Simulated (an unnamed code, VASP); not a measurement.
## PbW in VASP and in the unnamed code

The input INCAR:

```
  PREC = Accurate
  ENCUT = 520
  EDIFF = 1E-6
  ISMEAR = 0
  SIGMA = 0.1
  LREAL = False
  LASPH = True
  NELM = 80
  ALGO = Normal
  ISIF = 2
  LWAVE = False
  LCHARG = False
  GGA = PE
  NBANDS = 21
```

Contents of KPOINTS:

```
Automatic mesh
0
Gamma
  6 6 6
```

The input POSCAR:

```
PbW
1.0
    0.0000000000      2.8762700402      2.8762700402
    2.8762700402      0.0000000000      2.8762700402
    2.8762700402      2.8762700402      0.0000000000
Pb W
1 1
Direct
    0.0000000000      0.0000000000      0.0000000000
    0.5000000000      0.5000000000      0.5000000000
```

Input for the unnamed code:

```yaml
crystal:
  lattice:
    - [0.0, 2.8762700402, 2.8762700402]
    - [2.8762700402, 0.0, 2.8762700402]
    - [2.8762700402, 2.8762700402, 0.0]
  atoms:
    - { symbol: Pb, position: [0.0, 0.0, 0.0] }
    - { symbol: W, position: [0.5, 0.5, 0.5] }
basis:
  ecutwfc: 420
kpoints:
  mp_grid: { grid: [6, 6, 6] }
hamiltonian:
  xc: pbe
scf:
  occupations: { method: gaussian, width: 0.1 }
  lower_state_search: "off"
output:
  forces: true
  stress: true
  eigenvalues: true
```

Alike in both runs: task single point; functional PBE; k mesh 6 × 6 × 6; occupations gaussian, width 0.1 eV; no spin polarisation.

|  | VASP | unnamed code |
| --- | --- | --- |
| version | VASP 6.6.1 | unnamed code |
| potentials or method | VASP PAW PBE potentials, release 64 (Pb_d, W_sv) | scalar-relativistic, plane waves, PAW |
| plane-wave cutoff (eV) | 520 | 420 |
| valence electrons in the cell | 28 | 28 |

|  | VASP | unnamed code | unnamed code less VASP |
| --- | --- | --- | --- |
| gap on the k mesh at the Fermi level (eV) | none | none | - |
| pressure (GPa) | -4.4 | -4.4 | -0.03 |

A gap of «none» marks a metal or a gap that the smearing closes.

Spin-orbit coupling is off throughout.

Cost of the runs:

|  | VASP | unnamed code |
| --- | --- | --- |
| wall time | not given | 0.79 s |
| run on | 1 core | 1 thread |
| processor | Intel Xeon Platinum 8259CL (Skylake/Cascade Lake) | Intel Xeon 6975P-C (Granite Rapids) |
| launch command | `mpirun -np 1 vasp_std > vasp.out` | `dft run input.yaml --threads 1 --pin off --max-ram 2560MiB --backend cpu --events-out ev --progress --plain --runs-dir out` |

Each run was timed once on a shared host, so it is rough. A time includes anything else that the run computed. The unnamed code was a development build. These times show the scale of the cost.
